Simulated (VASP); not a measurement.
# BeTe in VASP: settings compared, part 2 of 2

VASP 6.6.1.

### 3 Single point, PBE (shear xy strain +2.0%)

File INCAR:

```
SYSTEM = BeTe
PREC     = Accurate       ! precision mode
ENCUT    = 520            ! plane-wave cutoff, eV
EDIFF    = 1E-6           ! SCF threshold, eV
ISMEAR   = -1             ! smearing method
SIGMA    = 0.02           ! smearing width, eV
LREAL    = .False.        ! projectors in reciprocal space
LASPH    = .True.         ! aspherical terms in the spheres
NELM     = 80             ! most SCF steps
ALGO     = Normal         ! electronic algorithm
ISIF     = 2              ! what is computed and relaxed
LWAVE    = .False.        ! write WAVECAR
LCHARG   = .False.        ! write CHGCAR
GGA      = PE             ! functional
NBANDS   = 11             ! bands
```

File KPOINTS:

```
Automatic mesh
0
Gamma
  8 8 8
  0 0 0
```

File POSCAR:

```
BeTe
1.0
    0.0282862363      2.8286236274      2.8286236274
    2.8286236274      0.0282862363      2.8286236274
    2.8569098637      2.8569098637      0.0000000000
Be Te
1 1
Direct
    0.0010976158      0.0010976158     -0.0010976158
    0.2489023842      0.2489023842      0.2510976158
```

Potentials or basis: VASP PAW PBE potentials, release 64 (Be, Te).

Started as:

```bash
$ cat potpaw_PBE.64/Be/POTCAR potpaw_PBE.64/Te/POTCAR > POTCAR
$ mpirun -np 1 vasp_std > vasp.out
```

OUTCAR:

```text
SYSTEM = BeTe
   PREC = Accurate
   ENCUT = 520
   EDIFF = 1E-6
   ISMEAR = -1
   LREAL = .False.
   LASPH = .True.
   NELM = 80
   ISIF = 2
   GGA = PE

 ion  position               nearest neighbor table
   1  0.001  0.001  0.999-   2 2.44   2 2.44   2 2.46   2 2.46
   2  0.249  0.249  0.251-   1 2.44   1 2.44   1 2.46   1 2.46

  LATTYP: Found a body centered orthorhombic cell.
 ALAT       =     3.9602751177
 B/A-ratio  =     1.0202020202
 C/A-ratio  =     1.4284985479

  Lattice vectors:

 A1 = (   2.8286236274,   0.0282862363,  -2.8286236274)
 A2 = (  -2.8286236274,  -0.0282862363,  -2.8286236274)
 A3 = (   0.0282862363,   2.8286236274,   2.8286236274)

Analysis of symmetry for initial positions (statically):
=====================================================================
 Subroutine PRICEL returns:
 Original cell was already a primitive cell.

 Routine SETGRP: Setting up the symmetry group for a
 body centered orthorhombic supercell.

 Subroutine GETGRP returns: Found  4 space group operations
 (whereof  4 operations were pure point group operations)
 out of a pool of  8 trial point group operations.

The static configuration has the point symmetry C_2v.

Analysis of symmetry for dynamics (positions and initial velocities):
=====================================================================
 Subroutine PRICEL returns:
 Original cell was already a primitive cell.

 Routine SETGRP: Setting up the symmetry group for a
 body centered orthorhombic supercell.

 Subroutine GETGRP returns: Found  4 space group operations
 (whereof  4 operations were pure point group operations)
 out of a pool of  8 trial point group operations.

The dynamic configuration has the point symmetry C_2v.

 Subroutine INISYM returns: Found  4 space group operations
 (whereof  4 operations are pure point group operations),
 and found     1 'primitive' translations
[... 118 lines left out ...]
  Thomas-Fermi vector in A             =   2.043875
   LORBIT       =      0    0 simple, 1 ext, 2 COOP (PROOUT), +10 PAW based schemes
   GGA     = PE    functional components
   LHFCALC =     F    Hartree Fock is set to
   AEXX    =    0.0000 exact exchange contribution
   IVDW    =     0    specifies the selected vdW correction
   LEPSILON=     F    determine dielectric tensor
   LRPA    =     F    only Hartree local field effects (RPA)
 non-spin polarized calculation
  energy-cutoff  :      520.00
  volume of cell :       45.26
 maximum number of plane-waves:      1245
 NGX is ok and might be reduce to    30
   NGX = 15   NGY = 15   NGZ = 15

 number of electron       8.0000000 magnetization

 Free energy of the ion-electron system (eV)
  ---------------------------------------------------
  ext. energy  EPLUGINS =         0.00000000
  ---------------------------------------------------
  free energy    TOTEN  =        -7.62140176 eV

  energy without entropy =       -7.62140176  energy(sigma->0) =       -7.62140176

 E-fermi :   5.4323     XC(G=0):  -9.0035

 val. band max:        5.0234697941   @ k =   0.0000   0.0000   0.0000
 cond. band min:       6.9295876026   @ k =   0.5000   0.5000   0.0000
 fundamental gap:      1.9061178086
 Fermi energy:         5.4322994878

 k-point     1 :       0.0000    0.0000    0.0000
  band No.  band energies     occupation
      1      -7.2620      2.00000
      2       4.8766      2.00000
      3       4.9447      2.00000
      4       5.0235      2.00000
      5       8.4595      0.00000
      6       8.4743      0.00000
      7       8.6662      0.00000
      8       8.7839      0.00000
      9      13.2499      0.00000
     10      15.1640      0.00000
     11      15.1698      0.00000
[... 309 lines left out ...]
 k-point    24 :       0.2500    0.0000    0.1250
  band No.  band energies     occupation
      1      -6.7435      2.00000
      2       2.2792      2.00000
      3       3.8115      2.00000
      4       3.9758      2.00000
      5       8.2751      0.00000
      6       9.3255      0.00000
      7      10.2322      0.00000
      8      10.7530      0.00000
      9      13.3520      0.00000
     10      14.7411      0.00000
     11      15.1382      0.00000

 [... further k-points ...]

------------------------ aborting loop because EDIFF is reached ----------------------------------------

  FORCE on cell =-STRESS in cart. coord.  units (eV):
  Direction    XX          YY          ZZ          XY          YZ          ZX
  --------------------------------------------------------------------------------------
  -------------------------------------------------------------------------------------
  Total        0.1017779      0.1017779      0.0945520     -0.2854471      0.0000000      0.0000000
  in kB        3.6028967      3.6028967      3.3471040    -10.1047168      0.0000000      0.0000000
  external PRESSURE =       3.5176325 kB  Pullay stress =       0.0000000 kB

 VOLUME and BASIS-vectors are now :
 -----------------------------------------------------------------------------
  energy-cutoff  :      520.00
  volume of cell :       45.26
      direct lattice vectors                 reciprocal lattice vectors
     0.028286236  2.828623627  2.828623627    -0.178549914  0.178549914  0.176764415
     2.828623627  0.028286236  2.828623627     0.178549914 -0.178549914  0.176764415
     2.856909864  2.856909864  0.000000000     0.175014272  0.175014272 -0.176764415

 POSITION                                       TOTAL-FORCE (eV/Angst)
 -----------------------------------------------------------------------------------
      2.85691      2.85691      0.00621        -0.000000     -0.000000      0.006130
      1.42845      1.42845      1.40810         0.000000      0.000000     -0.006130
 -----------------------------------------------------------------------------------
    total drift:                                0.000000      0.000000     -0.000171

  FREE ENERGIE OF THE ION-ELECTRON SYSTEM (eV)
  ---------------------------------------------------
  free  energy   TOTEN  =        -7.6214017630 eV

  energy  without entropy=       -7.6214017630  energy(sigma->0) =       -7.62140176
```

stdout:

```text
POSCAR found type information on POSCAR BeTe
 POSCAR found :  2 types and       2 ions
 scaLAPACK will be used
 LDA part: xc-table for (Slater+PW92), standard interpolation
 POSCAR, INCAR and KPOINTS ok, starting setup
 FFT: planning ... GRIDC
 FFT: planning ... GRID_SOFT
 FFT: planning ... GRID
 WAVECAR not read
 entering main loop
```

It took 33 s on 1 thread of Intel Xeon Platinum 8488C (Sapphire Rapids), shared host; peak memory 0.19 GiB.

What came out:

- Free energy: -7.6214 eV
- Pressure: 0.4 GPa
- Largest force: 0.006 eV/Å
- Band gap on the k mesh: 1.91 eV (least direct gap 3.44 eV)

Forces in eV/Å, atoms in the order of the input:
```
Be   0.000  0.000  0.006
Te   0.000  0.000 -0.006
```

Levels at points of the mesh, in eV from the valence-band top:
| k point | band 1 | band 2 | band 3 | band 4 | band 5 | band 6 | band 7 | band 8 | band 9 |
| --- | --- | --- | --- | --- | --- | --- | --- | --- | --- |
| (0.00, 0.00, 0.00) | -12.29 | -0.15 | -0.08 | 0.00 | 3.44 | 3.45 | 3.64 | 3.76 | 8.23 |
| (0.50, 0.00, 0.00) | -10.94 | -5.52 | -1.25 | -1.21 | 2.89 | 4.45 | 4.52 | 7.70 | 10.80 |
| (0.50, 0.50, 0.00) | -10.50 | -5.12 | -2.78 | -2.56 | 1.91 | 2.64 | 9.49 | 9.60 | 11.39 |
| (0.00, 0.00, 0.50) | -11.01 | -5.54 | -1.16 | -1.11 | 3.04 | 4.52 | 4.60 | 7.80 | 10.71 |
| (0.50, 0.00, 0.50) | -10.49 | -5.12 | -2.67 | -2.67 | 1.93 | 2.61 | 9.52 | 9.53 | 11.41 |

Caveat: the cell differs from its parent crystal (shear xy strain +2.0%); spin-orbit coupling is left out, which moves the levels of the heavy elements.
